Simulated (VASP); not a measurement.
In, 3 atoms in the cell. The cell holds a slab with vacuum, 3 atoms: a = 3.390 Å, b = 3.387 Å, c = 20.532 Å, α = 90.00°, β = 90.00°, γ = 120.03°. 

- Program: VASP 6.6.1
- Task: single point
- Functional: PBE
- Potentials or basis: VASP PAW PBE potentials, release 64 (In_d)
- Cutoff: 400 eV
- k mesh: 12 × 12 × 1
- Occupations: gaussian, width 0.1 eV
- Spin: no spin polarisation
- Dipole correction: yes
- Further INCAR settings: ALGO = Normal; EDIFF = 1e-06; NBANDS = 26; NELMDL = -8

Potentials or basis: VASP PAW PBE potentials, release 64 (In_d).

Launch:

```console
$ cat potpaw_PBE.64/In_d/POTCAR > POTCAR
$ mpirun -np 1 vasp_std > vasp.out
```

Hardware: 1 thread of Intel Xeon 8481C, on a shared host.

Question: Estimate the wall time of this run.

Answer: Run time: 3.2 min on 1 thread of Intel Xeon 8481C, on a shared host, peak memory 0.33 GiB. Counts: scf iterations 24, k points 43.
